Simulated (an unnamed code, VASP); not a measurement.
# MnNi3 in VASP and in the unnamed code

```
Mn Ni
1.0
     3.50179    0.00000    0.00000
     0.00000    3.50179    0.00000
     0.00000    0.00000    3.50179
Mn Ni
1 3
Direct
  0.00000 0.00000 0.00000
  0.00000 0.50000 0.50000
  0.50000 0.00000 0.50000
  0.50000 0.50000 0.00000
```

Alike in both runs: task single point; functional LDA; k mesh 12 × 12 × 12; occupations gaussian, width 0.05 eV; collinear spin.

```csv
,VASP,unnamed code
version,VASP 6.6.1,unnamed code
potentials or method,"VASP PAW LDA potentials, release 64 (Mn_pv, Ni)","scalar-relativistic, plane waves, PAW"
plane-wave cutoff (eV),520,420
valence electrons in the cell,43,69
```

The unnamed code gave:

| Quantity | Value |
| --- | --- |
| gap on the k mesh at the Fermi level (eV) | none |
| pressure (GPa) | -8.2 |
| net moment per atom (μB) | 1.10 |
| size of the moment on the site where the two differ most (μB) | 0.50 |

Question: Which values does VASP return?

Answer: gap on the k mesh at the Fermi level (eV): none; pressure (GPa): -8.6; net moment per atom (μB): 1.05; size of the moment on the site where the two differ most (μB): 0.43.

LDA's correlation is that of Perdew and Zunger in VASP and of Perdew and Wang (1992) in the unnamed code. Site moments also hang on the region over which each program counts them. A gap of «none» marks a metal or a gap that the smearing closes. VASP's potentials hold 43 valence electrons a cell and the unnamed code's 69, so a difference there can come from the potentials and not from the codes.

Run times:

- unnamed code: 11 s of wall time on 2 threads of an Intel Xeon 6975P-C (Granite Rapids), started by `dft run input.yaml --threads 2 --pin off --max-ram 5120MiB --backend cpu --events-out ev --progress --plain --runs-dir out`.

Each time is that of a single run on a host shared with other jobs, which can slow it. A time includes anything else that the run computed. The unnamed code was a development build. These times show the scale of the cost.
